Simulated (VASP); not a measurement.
# Ge (I4_1/amd) in VASP: single point with r2SCAN

Aim: the single point of Ge with r2SCAN.

All numbers are computed with VASP 6.6.1; they aren't measurements. Logs are shortened: lines on timing, memory, paths and dates and some standing lists are left out, and cuts for length are marked.

### 1 The cell of the first run

Symmetry: I4_1/amd, No. 141, tetragonal system. Conventional cell: a = 3.958 Å, b = 3.958 Å, c = 5.964 Å, α = 90.00°, β = 90.00°, γ = 90.00°. Ge (site symmetry -4m2) has 4 Ge at 2.48 Å within 3.3 Å.

### 2 Single point, r2SCAN

POSCAR

```
Ge
1.0
    2.7987807095      2.7987807095      0.0000000000
   -2.7987807095      2.7987807095      0.0000000000
    0.0000000000      0.0000000000      5.9637934702
Ge
4
Direct
    0.0000000000      0.0000000000      0.0000000000
    0.0000000000      0.5000000000      0.7500000000
    0.5000000000      0.0000000000      0.2500000000
    0.5000000000      0.5000000000      0.5000000000
```

INCAR.step1

```
SYSTEM = Ge
ALGO = Normal
EDIFF = 1E-5
ENCUT = 550
GGA = PE
GGA_COMPAT = .FALSE.
ISMEAR = 0
LASPH = .TRUE.
LCHARG = .FALSE.
LREAL = .FALSE.
LWAVE = .TRUE.
NBANDS = 36
NELM = 120
PREC = Accurate
SIGMA = 0.01
```

INCAR.step2

```
SYSTEM = Ge
ALGO = Normal
EDIFF = 1E-6
ENCUT = 550
GGA_COMPAT = .FALSE.
ISIF = 2
ISMEAR = 0
ISTART = 1
LASPH = .TRUE.
LCHARG = .FALSE.
LMIXTAU = .TRUE.
LREAL = .FALSE.
LWAVE = .FALSE.
METAGGA = R2SCAN
NBANDS = 36
NELM = 120
PREC = Accurate
SIGMA = 0.01
```

KPOINTS

```
Automatic mesh
0
Gamma
  8 8 6
  0.5 0.5 0.5
```

Potentials or basis: VASP PAW PBE potentials, release 64 (Ge_d).

The run is started by

```sh
$ cat potpaw_PBE.64/Ge_d/POTCAR > POTCAR
$ cp INCAR.step1 INCAR
$ mpirun -np 1 vasp_std > vasp.out
$ cp INCAR.step2 INCAR
$ mpirun -np 1 vasp_std > vasp.out
```

OUTCAR:

```text
SYSTEM = Ge
   EDIFF = 1E-6
   ENCUT = 550
   ISIF = 2
   ISMEAR = 0
   ISTART = 1
   LASPH = .TRUE.
   LREAL = .FALSE.
   METAGGA = R2SCAN
   NELM = 120
   PREC = Accurate

 ion  position               nearest neighbor table
   1  0.000  0.000  0.000-   2 2.48   3 2.48   2 2.48   3 2.48
   2  0.000  0.500  0.750-   1 2.48   4 2.48   1 2.48   4 2.48
   3  0.500  0.000  0.250-   1 2.48   4 2.48   4 2.48   1 2.48
   4  0.500  0.500  0.500-   2 2.48   3 2.48   3 2.48   2 2.48

  LATTYP: Found a simple tetragonal cell.
 ALAT       =     3.9580736375
 C/A-ratio  =     1.5067414142

  Lattice vectors:

 A1 = (   2.7987807095,   2.7987807095,   0.0000000000)
 A2 = (  -2.7987807095,   2.7987807095,   0.0000000000)
 A3 = (   0.0000000000,   0.0000000000,   5.9637934702)

Analysis of symmetry for initial positions (statically):
=====================================================================
 Subroutine PRICEL returns following result:

  LATTYP: Found a body centered tetragonal cell.
 ALAT       =     3.9580736375
 C/A-ratio  =     1.5067414142

  Lattice vectors:

 A1 = (   2.7987807095,   0.0000000000,  -2.9818967351)
 A2 = (  -2.7987807095,   0.0000000000,  -2.9818967351)
 A3 = (   0.0000000000,   2.7987807095,   2.9818967351)

   2 primitive cells build up your supercell.

 Routine SETGRP: Setting up the symmetry group for a
 simple tetragonal supercell.

 Subroutine GETGRP returns: Found 16 space group operations
 (whereof  8 operations were pure point group operations)
 out of a pool of 16 trial point group operations.

The static configuration has the point symmetry D_2d.
 The point group associated with its full space group is D_4h.

Analysis of symmetry for dynamics (positions and initial velocities):
=====================================================================
 Subroutine PRICEL returns following result:

  LATTYP: Found a body centered tetragonal cell.
 ALAT       =     3.9580736375
 C/A-ratio  =     1.5067414142

  Lattice vectors:

 A1 = (   2.7987807095,   0.0000000000,  -2.9818967351)
 A2 = (  -2.7987807095,   0.0000000000,  -2.9818967351)
 A3 = (   0.0000000000,   2.7987807095,   2.9818967351)

   2 primitive cells build up your supercell.

 Routine SETGRP: Setting up the symmetry group for a
 simple tetragonal supercell.

 Subroutine GETGRP returns: Found 16 space group operations
 (whereof  8 operations were pure point group operations)
 out of a pool of 16 trial point group operations.

The dynamic configuration has the point symmetry D_2d.
 The point group associated with its full space group is D_4h.

 Subroutine INISYM returns: Found 16 space group operations
 (whereof  8 operations are pure point group operations),
 and found     2 'primitive' translations

----------------------------------------------------------------------------------------

                                     Primitive cell

  volume of cell :      46.7154

  direct lattice vectors                    reciprocal lattice vectors
     2.798780709  0.000000000 -2.981896735     0.178649223  0.178649223 -0.167678509
    -2.798780709  0.000000000 -2.981896735    -0.178649223  0.178649223 -0.167678509
     0.000000000  2.798780709  2.981896735     0.000000000  0.357298447  0.000000000

  length of vectors
     4.089606533  4.089606533  4.089606533     0.303227922  0.303227922  0.357298447

  position of ions in fractional coordinates (direct lattice)
     0.000000000  0.000000000  0.000000000
     0.250000000  0.750000000  0.500000000

  ion indices of the primitive-cell ions
   primitive index   ion index
                 1           1
                 2           2

----------------------------------------------------------------------------------------

 KPOINTS: Automatic mesh

Automatic generation of k-mesh.
 Grid dimensions read from file:
 generate k-points for:    8    8    6

 Generating k-lattice:

  Cartesian coordinates                     Fractional coordinates (reciprocal lattice)
     0.022331153  0.022331153  0.000000000     0.125000000  0.000000000  0.000000000
    -0.022331153  0.022331153  0.000000000     0.000000000  0.125000000  0.000000000
     0.000000000  0.000000000  0.027946418     0.000000000  0.000000000  0.166666667

  Length of vectors
     0.031581019  0.031581019  0.027946418

  Shift w.r.t. Gamma in fractional coordinates (k-lattice)
     0.500000000  0.500000000  0.500000000

 Subroutine IBZKPT returns following result:
 ===========================================

 Found     30 irreducible k-points:

 Following reciprocal coordinates:
            Coordinates               Weight
  0.062500  0.062500  0.083333      8.000000
  0.187500  0.062500  0.083333     16.000000
  0.312500  0.062500  0.083333     16.000000
  0.437500  0.062500  0.083333     16.000000
  0.187500  0.187500  0.083333      8.000000
  0.312500  0.187500  0.083333     16.000000
[... 16 lines left out ...]
  0.312500  0.062500  0.416667     16.000000
  0.437500  0.062500  0.416667     16.000000
 [... further k-points ...]
   k-points           NKPTS =     30   k-points in BZ     NKDIM =     30   number of bands    NBANDS=     36
   number of dos      NEDOS =    301   number of ions     NIONS =      4
   total plane-waves  NPLWV =  43200
   dimension x,y,z NGX =    30 NGY =   30 NGZ =   48
   dimension x,y,z NGXF=    60 NGYF=   60 NGZF=   96
   ions per type =               4
   NGX,Y,Z   is equivalent  to a cutoff of  12.60, 12.60, 13.38 a.u.
   NGXF,Y,Z  is equivalent  to a cutoff of  25.20, 25.20, 26.76 a.u.
 SYSTEM =  Ge
   PREC   = accura    normal or accurate (medium, high low for compatibility)
   ISTART =      1    job   : 0-new  1-cont  2-samecut
   ICHARG =      0    charge: 1-file 2-atom 10-const
   ISPIN  =      1    spin polarized calculation?
   LNONCOLLINEAR =      F non collinear calculations
   LSORBIT =      F    spin-orbit coupling
   LASPH  =      T    aspherical Exc in radial PAW
   ENCUT  =  550.0 eV  40.42 Ry    6.36 a.u.   7.57  7.57 11.40*2*pi/ulx,y,z
   NELM   =    120;   NELMIN=  2; NELMDL=  0     # of ELM steps
   EDIFF  = 0.1E-05   stopping-criterion for ELM
   LREAL  =      F    real-space projection
   EDIFFG = 0.1E-04   stopping-criterion for IOM
   NSW    =      0    number of steps for IOM
   IBRION =     -1    ionic relax: 0-MD 1-quasi-New 2-CG
   NFREE  =      0    steps in history (QN), initial steepest desc. (CG)
   ISIF   =      2    stress and relaxation
   ISYM   =      2    0-nonsym 1-usesym 2-fastsym
   POTIM  = 0.5000    time-step for ionic-motion
   TEBEG  =    0.0;   TEEND  =   0.0 temperature during run
   PSTRESS=    0.0 pullay stress
   NELECT =      56.0000    total number of electrons
   NUPDOWN=      -1.0000    fix difference up-down
   EMIN   =  10.00;   EMAX   =-10.00  energy-range for DOS
   EFERMI =   0.00;   METHOD = LEGACY
   ISMEAR =     0;   SIGMA  =   0.01  broadening in eV -4-tet -1-fermi 0-gaus
   EFERMI_NEDOS =   21; number of points for ismear=-14 and -15
   IALGO  =     38    algorithm
   IMIX   =      4    mixing-type and parameters
     AMIX     =   0.40;   BMIX     =  1.00
     AMIX_MAG =   1.60;   BMIX_MAG =  1.00
  volume/ion in A,a.u.               =      23.36       157.63
  Fermi-wavevector in a.u.,A,eV,Ry     =   1.380302  2.608392 25.922270  1.905233
  Thomas-Fermi vector in A             =   2.505191
   LORBIT       =      0    0 simple, 1 ext, 2 COOP (PROOUT), +10 PAW based schemes
   METAGGA = R2SCAN    functional components
   LHFCALC =     F    Hartree Fock is set to
   AEXX    =    0.0000 exact exchange contribution
   IVDW    =     0    specifies the selected vdW correction
   LEPSILON=     F    determine dielectric tensor
   LRPA    =     F    only Hartree local field effects (RPA)
 non-spin polarized calculation
 Gauss-broadening in eV      SIGMA  =   0.01
  energy-cutoff  :      550.00
  volume of cell :       93.43
 maximum number of plane-waves:      2753
   NGX = 15   NGY = 15   NGZ = 23

 number of electron      56.0000011 magnetization

 Free energy of the ion-electron system (eV)
  ---------------------------------------------------
  ext. energy  EPLUGINS =         0.00000000
  ---------------------------------------------------
  free energy    TOTEN  =       -55.42610441 eV

  energy without entropy =      -55.42610441  energy(sigma->0) =      -55.42610441

 E-fermi :   4.3234     XC(G=0): -10.6615

 val. band max:        4.2281913953   @ k =   0.0625   0.0625   0.0833
 cond. band min:       5.1786915292   @ k =   0.4375   0.0625   0.4167
 fundamental gap:      0.9505001339
 Fermi energy:         4.3234488150

 k-point     1 :       0.0625    0.0625    0.0833
  band No.  band energies     occupation
      1     -20.9957      2.00000
      2     -20.9955      2.00000
      3     -20.9583      2.00000
      4     -20.9581      2.00000
      5     -20.9460      2.00000
      6     -20.9219      2.00000
[... 28 lines left out ...]
     35      11.9647      0.00000
     36      13.2041      0.00000

 k-point     2 :       0.1875    0.0625    0.0833
  band No.  band energies     occupation
      1     -21.0010      2.00000
      2     -20.9954      2.00000
      3     -20.9685      2.00000
      4     -20.9543      2.00000
      5     -20.9479      2.00000
      6     -20.9125      2.00000
[... 28 lines left out ...]
     35      11.6870      0.00000
     36      12.7578      0.00000

 k-point     3 :       0.3125    0.0625    0.0833
  band No.  band energies     occupation
      1     -21.0001      2.00000
      2     -20.9945      2.00000
      3     -20.9795      2.00000
      4     -20.9603      2.00000
      5     -20.9383      2.00000
      6     -20.9091      2.00000
[... 28 lines left out ...]
     35      10.9138      0.00000
     36      11.3465      0.00000

 k-point     4 :       0.4375    0.0625    0.0833
  band No.  band energies     occupation
      1     -20.9930      2.00000
      2     -20.9894      2.00000
      3     -20.9877      2.00000
      4     -20.9746      2.00000
      5     -20.9215      2.00000
      6     -20.9111      2.00000
[... 28 lines left out ...]
     35      10.1622      0.00000
     36      10.9601      0.00000

 k-point     5 :       0.1875    0.1875    0.0833
  band No.  band energies     occupation
      1     -21.0013      2.00000
      2     -20.9983      2.00000
      3     -20.9662      2.00000
      4     -20.9620      2.00000
      5     -20.9503      2.00000
      6     -20.8947      2.00000
[... 655 lines left out ...]
 k-point    22 :       0.1875    0.0625    0.4167
  band No.  band energies     occupation
      1     -20.9879      2.00000
      2     -20.9838      2.00000
      3     -20.9773      2.00000
      4     -20.9759      2.00000
      5     -20.9457      2.00000
      6     -20.9403      2.00000
[... 28 lines left out ...]
     35      10.0131      0.00000
     36      10.6195      0.00000

 k-point    23 :       0.3125    0.0625    0.4167
  band No.  band energies     occupation
      1     -20.9874      2.00000
      2     -20.9817      2.00000
      3     -20.9812      2.00000
      4     -20.9715      2.00000
      5     -20.9378      2.00000
      6     -20.9302      2.00000
[... 28 lines left out ...]
     35      11.6323      0.00000
     36      11.7894      0.00000

 k-point    24 :       0.4375    0.0625    0.4167
  band No.  band energies     occupation
      1     -20.9865      2.00000
      2     -20.9846      2.00000
      3     -20.9728      2.00000
      4     -20.9667      2.00000
      5     -20.9343      2.00000
      6     -20.9293      2.00000
[... 28 lines left out ...]
     35      12.2489      0.00000
     36      12.4809      0.00000

 [... further k-points ...]

------------------------ aborting loop because EDIFF is reached ----------------------------------------

  FORCE on cell =-STRESS in cart. coord.  units (eV):
  Direction    XX          YY          ZZ          XY          YZ          ZX
  --------------------------------------------------------------------------------------
  -------------------------------------------------------------------------------------
  Total        0.2752165      0.2752165     -2.8966625      0.0000000      0.0000000      0.0000000
  in kB        4.7194857      4.7194857    -49.6727432      0.0000000      0.0000000      0.0000000
  external PRESSURE =     -13.4112573 kB  Pullay stress =       0.0000000 kB

 VOLUME and BASIS-vectors are now :
 -----------------------------------------------------------------------------
  energy-cutoff  :      550.00
  volume of cell :       93.43
      direct lattice vectors                 reciprocal lattice vectors
     2.798780709  2.798780709  0.000000000     0.178649223  0.178649223  0.000000000
    -2.798780709  2.798780709  0.000000000    -0.178649223  0.178649223  0.000000000
     0.000000000  0.000000000  5.963793470     0.000000000  0.000000000  0.167678509

 POSITION                                       TOTAL-FORCE (eV/Angst)
 -----------------------------------------------------------------------------------
      0.00000      0.00000      0.00000         0.000000     -0.000000      0.000000
     -1.39939      1.39939      4.47285        -0.000000      0.000000      0.000000
      1.39939      1.39939      1.49095         0.000000     -0.000000     -0.000000
      0.00000      2.79878      2.98190        -0.000000      0.000000      0.000000
 -----------------------------------------------------------------------------------
    total drift:                               -0.000000      0.000000      0.000000

  FREE ENERGIE OF THE ION-ELECTRON SYSTEM (eV)
  ---------------------------------------------------
  free  energy   TOTEN  =       -55.4261044070 eV

  energy  without entropy=      -55.4261044070  energy(sigma->0) =      -55.42610441
```

It took 8.4 min on 1 thread of Oxide Virtual Turin-like, shared host; peak memory 0.21 GiB.

What came out:

| Quantity | Value |
| --- | --- |
| Free energy | -55.4261 eV |
| Pressure | -1.3 GPa |
| Band gap on the k mesh | 0.95 eV |

Stress tensor (GPa, compression positive):
```
 0.47  0.00  0.00
 0.00  0.47  0.00
 0.00  0.00 -4.97
```

Caveat: the stress differs along the axes, from -5 to 0 GPa; the PAW data sets were made with another functional, which shifts forces and pressure a little; a shifted mesh leaves out Γ, where band edges can lie.
